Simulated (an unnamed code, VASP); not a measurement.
Al2Ru: VASP beside the unnamed code

```
Al Ru
1.0
     3.12136    0.00000    0.00000
     0.00000    3.12136    0.00000
     0.33692    0.00000    8.42310
Al Ru
4 2
Direct
  0.50015 0.50000 0.15903
  0.99985 0.00000 0.34097
  0.00015 0.00000 0.65903
  0.49985 0.50000 0.84097
  0.00000 0.00000 0.00000
  0.50000 0.50000 0.50000
```

Change from the starting cell: shear of c along a, cell held, atoms relaxed: +4.0 %.

Alike in both runs: functional PBEsol; k mesh 12 × 12 × 4; occupations gaussian, width 0.1 eV; no spin polarisation.

The unnamed code relaxed the structure, and its values are those at the end. VASP's run is a single point on that final structure, the one shown.

|  | VASP | unnamed code |
| --- | --- | --- |
| version | VASP 6.6.1 | unnamed code |
| potentials or method | VASP PAW PBE potentials, release 64 (Al, Ru_pv), cutoff 520 eV | scalar-relativistic, plane waves, PAW |
| valence electrons in the cell | 40 | 44 |

|  | VASP | unnamed code | unnamed code less VASP |
| --- | --- | --- | --- |
| gap on the k mesh at the Fermi level (eV) | none | none | - |
| pressure (GPa) | 0.3 | 0.2 | -0.07 |

VASP's potentials were made for PBE, not for PBEsol. A gap of «none» marks a metal or a gap that the smearing closes. With one functional, cell and mesh, what is left measures potentials, basis and numerics. VASP's potentials hold 40 valence electrons a cell and the unnamed code's 44, so a difference there can come from the potentials and not from the codes. The unnamed code's warnings: stress scf threshold loose.

Time and hardware:

|  | VASP | unnamed code |
| --- | --- | --- |
| wall time | not given | 59 s |
| run on | 1 core | 1 thread |
| processor | Intel Xeon Platinum 8488C (Sapphire Rapids) | Intel Xeon Platinum 8259CL (Skylake/Cascade Lake) |
| launch command | `mpirun -np 1 vasp_std > vasp.out` | `dft run input.yaml --threads 1 --pin off --max-ram 2560MiB --backend cpu --events-out ev --progress --plain --runs-dir out` |

Each time is that of a single run on a host shared with other jobs, which can slow it. The unnamed code's time covers its whole relaxation, of 2 steps. The unnamed code was a development build.
